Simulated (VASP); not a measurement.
Wanted: the native input for a VASP 6.6.1 run.

```yaml
Task: single point
Functional: PBE
Potentials_or_basis: VASP PAW PBE potentials, release 64 (Ni, O)
Cutoff: 600 eV
k_mesh: 7 × 7 × 7
Occupations: gaussian, width 0.05 eV
Spin: collinear spin, ferromagnetic start
Starting_moments: "[2.0, 0.0] μB"
Dipole_correction: no
Further_INCAR_settings: ALGO = Normal; EDIFF = 1e-06; NBANDS = 19
```

The structure of NiO lies in POSCAR:

```
NiO
1.0
    2.5046153800      0.0000000000      0.0000000000
    0.0000000000      2.5046153800      0.0000000000
    0.0000000000      0.0000000000      2.5046153800
Ni O
1 1
Direct
    0.0000000000      0.0000000000      0.0000000000
    0.5000000000      0.5000000000      0.5000000000
```

One way to write it, as run:

INCAR

```
SYSTEM = NiO
PREC = Accurate ; ENCUT = 600
EDIFF = 1E-6 ; ISMEAR = 0
SIGMA = 0.05 ; LREAL = .FALSE.
LASPH = .TRUE. ; NELM = 200
ALGO = Normal ; ISIF = 2
LWAVE = .FALSE. ; LCHARG = .TRUE.
ISPIN = 2 ; MAGMOM = 2 0
LORBIT = 11 ; LMAXMIX = 4
GGA = PE ; LELF = .TRUE.
LVHAR = .TRUE. ; NBANDS = 19
GGA_COMPAT = .FALSE.
```

KPOINTS

```
regular mesh
0
G
  7 7 7
  0 0 0
```

Potentials or basis: VASP PAW PBE potentials, release 64 (Ni, O).

Command:

```bash
$ cat potpaw_PBE.64/Ni/POTCAR potpaw_PBE.64/O/POTCAR > POTCAR
$ mpirun -np 1 vasp_std > vasp.out
```

Results of the run:

The pressure is 25.6 GPa and the net moment is 0.97 μB per cell. The site moments are Ni +0.75; O +0.20 μB and the valence electrons inside the program's atomic spheres are Ni 9.16; O 4.93.

Caveat: the cell stands under pressure; a cell with one magnetic atom can't hold antiferromagnetic order, which such compounds often take.

Run time: 15 s on 1 thread of AMD EPYC (Zen 3), with other jobs on the host, peak memory 0.11 GiB.
